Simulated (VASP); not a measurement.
# MnO (Fm-3m) in VASP: a series of runs

The runs below take MnO through single point, with PBE+U.

All numbers are computed with VASP 6.6.1; they aren't measurements. Logs are shortened: lines on timing, memory, paths and dates and some standing lists are left out, and cuts for length are marked.

## (1) The cell of the first run

Symmetry: Fm-3m, No. 225, cubic system. The conventional cell has a = 4.444 Å, b = 4.444 Å, c = 4.444 Å, α = 90.00°, β = 90.00°, γ = 90.00°. Within 2.9 Å of Mn (site symmetry m-3m) lie 6 O at 2.22 Å. O (site symmetry m-3m) has 6 Mn at 2.22 Å within 2.9 Å.

## (2) Single point, PBE+U, collinear spin, ferromagnetic start

Input file INCAR:

```
SYSTEM = MnO
PREC     = Accurate       ! precision mode
ENCUT    = 1340           ! plane-wave cutoff, eV
EDIFF    = 1E-6           ! SCF threshold, eV
ISMEAR   = 0              ! smearing method
SIGMA    = 0.05           ! smearing width, eV
LREAL    = .FALSE.        ! projectors in reciprocal space
LASPH    = .TRUE.         ! aspherical terms in the spheres
NELM     = 200            ! most SCF steps
ALGO     = Normal         ! electronic algorithm
ISIF     = 2              ! what is computed and relaxed
LWAVE    = .FALSE.        ! write WAVECAR
LCHARG   = .TRUE.         ! write CHGCAR
ISPIN    = 2              ! spin polarisation
MAGMOM   = 5 0            ! initial moments
LORBIT   = 11             ! projections on sites
LMAXMIX  = 4              ! l up to which the mixer works
LDAU     = .TRUE.         ! DFT+U
LDAUTYPE = 2            
LDAUL    = 2 -1           ! shell
LDAUU    = 3.9 0          ! U, eV
LDAUJ    = 0 0          
LDAUPRINT= 1            
GGA      = PE             ! functional
LELF     = .TRUE.         ! ELF
LVHAR    = .TRUE.       
NBANDS   = 22             ! bands
GGA_COMPAT= .FALSE.
```

Input file KPOINTS:

```
Automatic mesh
0
G
  10 10 10
  0 0 0
```

Input file POSCAR:

```
MnO
1.0
    0.0000000000      2.2220003343      2.2220003343
    2.2220003343      0.0000000000      2.2220003343
    2.2220003343      2.2220003343      0.0000000000
Mn O
1 1
Direct
    0.0000000000      0.0000000000      0.0000000000
    0.5000000000      0.5000000000      0.5000000000
```

Potentials or basis: VASP PAW PBE potentials, release 64 (Mn_sv, O_h).

Run with:

```
$ cat potpaw_PBE.64/Mn_sv/POTCAR potpaw_PBE.64/O_h/POTCAR > POTCAR
$ mpirun -np 1 vasp_std > vasp.out
```

OUTCAR:

```text
SYSTEM = MnO
   PREC = Accurate
   ENCUT = 1340
   EDIFF = 1E-6
   ISMEAR = 0
   LREAL = .FALSE.
   LASPH = .TRUE.
   NELM = 200
   ISIF = 2
   ISPIN = 2
   LORBIT = 11
   GGA = PE

 ion  position               nearest neighbor table
   1  0.000  0.000  0.000-
   2  0.500  0.500  0.500-

  LATTYP: Found a face centered cubic cell.
 ALAT       =     4.4440006686

  Lattice vectors:

 A1 = (   0.0000000000,   2.2220003343,   2.2220003343)
 A2 = (   2.2220003343,   0.0000000000,   2.2220003343)
 A3 = (   2.2220003343,   2.2220003343,   0.0000000000)

Analysis of symmetry for initial positions (statically):
=====================================================================
 Subroutine PRICEL returns:
 Original cell was already a primitive cell.

 Routine SETGRP: Setting up the symmetry group for a
 face centered cubic supercell.

 Subroutine GETGRP returns: Found 48 space group operations
 (whereof 48 operations were pure point group operations)
 out of a pool of 48 trial point group operations.

The static configuration has the point symmetry O_h .

Analysis of symmetry for dynamics (positions and initial velocities):
=====================================================================
 Subroutine PRICEL returns:
 Original cell was already a primitive cell.

 Routine SETGRP: Setting up the symmetry group for a
 face centered cubic supercell.

 Subroutine GETGRP returns: Found 48 space group operations
 (whereof 48 operations were pure point group operations)
 out of a pool of 48 trial point group operations.

The dynamic configuration has the point symmetry O_h .

Analysis of structural, dynamic, and magnetic symmetry:
=====================================================================
 Subroutine PRICEL returns:
 Original cell was already a primitive cell.

 Routine SETGRP: Setting up the symmetry group for a
 face centered cubic supercell.

 Subroutine GETGRP returns: Found 48 space group operations
 (whereof 48 operations were pure point group operations)
[... 165 lines left out ...]
 occupancies and eigenvectors

  o =  0.0140  v =  0.0000  0.0000  0.0000  0.0000  0.0000  0.0021  0.0021  0.0000 -1.0000  0.0000      0.0000  0.0000  0.0000  0.0000  0.0000  0.0000  0.0000  0.0000  0.0000  0.0000
  o =  0.0140  v =  0.0000  0.0000  0.0000  0.0000  0.0000  1.0000  0.0096  0.0000  0.0021 -0.0000      0.0000  0.0000  0.0000  0.0000  0.0000  0.0000  0.0000  0.0000  0.0000  0.0000
  o =  0.0140  v =  0.0000  0.0000  0.0000  0.0000  0.0000  0.0096 -1.0000 -0.0000 -0.0021  0.0000      0.0000  0.0000  0.0000  0.0000  0.0000  0.0000  0.0000  0.0000  0.0000  0.0000
  o =  0.0530  v =  0.0000  0.0000  0.0000  0.0000  0.0000  0.0000  0.0000 -0.0230  0.0000  0.9997      0.0000  0.0000  0.0000  0.0000  0.0000  0.0000  0.0000  0.0000  0.0000  0.0000
  o =  0.0530  v =  0.0000  0.0000  0.0000  0.0000  0.0000 -0.0000 -0.0000  0.9997 -0.0000  0.0230      0.0000  0.0000  0.0000  0.0000  0.0000  0.0000  0.0000  0.0000  0.0000  0.0000
  o =  0.9120  v =  1.0000  0.0000  0.0000  0.0000  0.0000  0.0000  0.0000  0.0000  0.0000  0.0000      0.0000  0.0000  0.0000  0.0000  0.0000  0.0000  0.0000  0.0000  0.0000  0.0000
  o =  0.9120  v =  0.0000 -0.9942 -0.0000  0.1075 -0.0000  0.0000  0.0000  0.0000  0.0000  0.0000      0.0000  0.0000  0.0000  0.0000  0.0000  0.0000  0.0000  0.0000  0.0000  0.0000
  o =  0.9120  v =  0.0000 -0.1075  0.0000 -0.9942 -0.0000  0.0000  0.0000  0.0000  0.0000  0.0000      0.0000  0.0000  0.0000  0.0000  0.0000  0.0000  0.0000  0.0000  0.0000  0.0000
  o =  0.9453  v =  0.0000  0.0000 -0.9985 -0.0000 -0.0547  0.0000  0.0000  0.0000  0.0000  0.0000      0.0000  0.0000  0.0000  0.0000  0.0000  0.0000  0.0000  0.0000  0.0000  0.0000
  o =  0.9453  v =  0.0000  0.0000  0.0547  0.0000 -0.9985  0.0000  0.0000  0.0000  0.0000  0.0000      0.0000  0.0000  0.0000  0.0000  0.0000  0.0000  0.0000  0.0000  0.0000  0.0000

 number of electron      21.0000003 magnetization       5.0000000

 Free energy of the ion-electron system (eV)
  ---------------------------------------------------
  ext. energy  EPLUGINS =         0.00000000
  ---------------------------------------------------
  free energy    TOTEN  =       -15.32564976 eV

  energy without entropy =      -15.32564515  energy(sigma->0) =      -15.32564745

 E-fermi :   9.1471     XC(G=0): -11.8561

 val. band max:        9.0489142760   @ k =   0.5000   0.0000   0.0000
 cond. band min:       9.2172668284   @ k =   0.0000   0.0000   0.0000
 fundamental gap:      0.1683525524
 Fermi energy:         9.1471434758

 spin component 1

 k-point     1 :       0.0000    0.0000    0.0000
  band No.  band energies     occupation
      1     -71.9751      1.00000
      2     -40.7217      1.00000
      3     -40.7217      1.00000
      4     -40.7217      1.00000
      5     -10.3906      1.00000
      6       5.0132      1.00000
[... 1193 lines left out ...]
     21      37.2809      0.00000
     22      38.1493      0.00000

 [... further k-points ...]
[... 5 lines left out ...]
  --------------------------------------------------------------------------------------
  -------------------------------------------------------------------------------------
  Total        0.9287673      0.9287673      0.9287673      0.0000000      0.0000000      0.0000000
  in kB       67.8195839     67.8195839     67.8195839      0.0000000      0.0000000      0.0000000
  external PRESSURE =      67.8195839 kB  Pullay stress =       0.0000000 kB

 VOLUME and BASIS-vectors are now :
 -----------------------------------------------------------------------------
  energy-cutoff  :     1340.00
  volume of cell :       21.94
      direct lattice vectors                 reciprocal lattice vectors
     0.000000000  2.222000334  2.222000334    -0.225022468  0.225022468  0.225022468
     2.222000334  0.000000000  2.222000334     0.225022468 -0.225022468  0.225022468
     2.222000334  2.222000334  0.000000000     0.225022468  0.225022468 -0.225022468

 POSITION                                       TOTAL-FORCE (eV/Angst)
 -----------------------------------------------------------------------------------
      0.00000      0.00000      0.00000        -0.000000      0.000000     -0.000000
      2.22200      2.22200      2.22200         0.000000     -0.000000      0.000000
 -----------------------------------------------------------------------------------
    total drift:                                0.000000     -0.000000     -0.000000

  FREE ENERGIE OF THE ION-ELECTRON SYSTEM (eV)
  ---------------------------------------------------
  free  energy   TOTEN  =       -15.3256497552 eV

  energy  without entropy=      -15.3256451466  energy(sigma->0) =      -15.32564745

 total charge

# of ion       s       p       d       tot
------------------------------------------
    1        2.116   6.015   4.751  12.883
    2        1.037   2.315   0.000   3.353
--------------------------------------------------
tot          3.154   8.331   4.751  16.235

 magnetization (x)

# of ion       s       p       d       tot
------------------------------------------
    1        0.023   0.015   4.460   4.499
    2        0.024   0.116   0.000   0.139
--------------------------------------------------
tot          0.047   0.131   4.460   4.638
```

Run time: 6.5 min. Hardware: 1 thread of AMD EPYC 7R43 (Zen 3), shared host; peak memory 0.33 GiB.

Results:

| Item | Value |
| --- | --- |
| Free energy | -15.3256 eV |
| Pressure | 6.8 GPa |
| Band gap on the k mesh | 0.17 eV (least direct gap 2.73 eV) |
| Net moment | 5.00 μB per cell |
| Site moments | Mn +4.50; O +0.14 μB |
| Valence electrons inside the program's atomic spheres | Mn 12.88; O 3.35 |

Levels at points of the mesh, in eV from the valence-band top:
Spin up:
```
           k point  band 11  band 12  band 13  band 14  band 15  band 16
(0.00, 0.00, 0.00)    -2.89    -2.89    -2.89     0.17    14.57    16.38
(0.50, 0.00, 0.00)    -2.47     0.00     0.00     4.11     8.44    12.48
(0.50, 0.50, 0.00)    -2.99    -2.99    -2.88     5.62     8.58    10.46
```
Spin down:
```
           k point  band 5  band 6  band 7  band 8  band 9  band 10  band 11  band 12
(0.00, 0.00, 0.00)  -19.05   -2.56   -2.56   -2.56    1.52     3.04     3.04     3.04
(0.50, 0.00, 0.00)  -18.08   -6.57   -3.82   -3.82    4.18     4.49     4.49     5.18
(0.50, 0.50, 0.00)  -18.08   -5.70   -3.56   -3.56    1.08     4.40     4.46     5.03
```

Eigenvalues of the final occupation matrices:
```
    site  spin  trace               eigenvalues
site 1 d     1   4.63  0.91 0.91 0.91 0.95 0.95
site 1 d     2   0.15  0.01 0.01 0.01 0.05 0.05
```

Caveat: the cell stands under pressure; a cell with one magnetic atom can't hold antiferromagnetic order, which such compounds often take. A k mesh can miss the band edges.

## (3) Single point, PBE+U, collinear spin, ferromagnetic start

Input file INCAR:

```
PREC = Accurate
ENCUT = 1340
EDIFF = 1E-6
ISMEAR = 0
SIGMA = 0.05
LREAL = F
LASPH = T
NELM = 200
ALGO = Normal
ISIF = 2
LWAVE = F
LCHARG = F
ISPIN = 2
MAGMOM = 4.7 0
LORBIT = 11
LMAXMIX = 4
LDAU = T
LDAUTYPE = 2
LDAUL = 2 -1
LDAUU = 3.9 0
LDAUJ = 0 0
LDAUPRINT = 1
GGA = PE
NBANDS = 22
GGA_COMPAT = F
```

Input file KPOINTS:

```
Automatic mesh
0
Gamma
  8 8 8
```

POSCAR is that of step 2.

Potentials or basis: VASP PAW PBE potentials, release 64 (Mn_sv, O_h).

Run with:

```
$ cat potpaw_PBE.64/Mn_sv/POTCAR potpaw_PBE.64/O_h/POTCAR > POTCAR
$ mpirun -np 1 vasp_std > vasp.out
```

Wall time 3.5 min (1 thread of Intel Xeon Platinum 8259CL at 2.50GHz (Skylake/Cascade Lake), shared host); peak memory 0.33 GiB.

It converged, with:

| Quantity | Value |
| --- | --- |
| Free energy | -15.3256 eV |
| Pressure | 7.0 GPa |
| Band gap on the k mesh | 0.17 eV (least direct gap 2.73 eV) |
| Net moment | 5.00 μB per cell |
| Site moments | Mn +4.50; O +0.14 μB |
| Valence electrons inside the program's atomic spheres | Mn 12.88; O 3.35 |

Levels at points of the mesh, in eV from the valence-band top:
Spin up:
| k point | band 11 | band 12 | band 13 | band 14 | band 15 | band 16 |
| --- | --- | --- | --- | --- | --- | --- |
| (0.00, 0.00, 0.00) | -2.89 | -2.89 | -2.89 | 0.17 | 14.57 | 16.38 |
| (0.50, 0.00, 0.00) | -2.47 | 0.00 | 0.00 | 4.11 | 8.44 | 12.48 |
| (0.50, 0.50, 0.00) | -2.99 | -2.99 | -2.88 | 5.62 | 8.58 | 10.46 |
Spin down:
| k point | band 6 | band 7 | band 8 | band 9 | band 10 | band 11 |
| --- | --- | --- | --- | --- | --- | --- |
| (0.00, 0.00, 0.00) | -2.56 | -2.56 | -2.56 | 1.52 | 3.04 | 3.04 |
| (0.50, 0.00, 0.00) | -6.57 | -3.82 | -3.82 | 4.18 | 4.49 | 4.49 |
| (0.50, 0.50, 0.00) | -5.70 | -3.56 | -3.56 | 1.08 | 4.40 | 4.46 |

Eigenvalues of the final occupation matrices:
```tsv
site	spin	trace	eigenvalues
site 1 d	1	4.63	0.91 0.91 0.91 0.95 0.95
site 1 d	2	0.15	0.01 0.01 0.01 0.05 0.05
```

Caveat: the cell stands under pressure; a cell with one magnetic atom can't hold antiferromagnetic order, which such compounds often take.
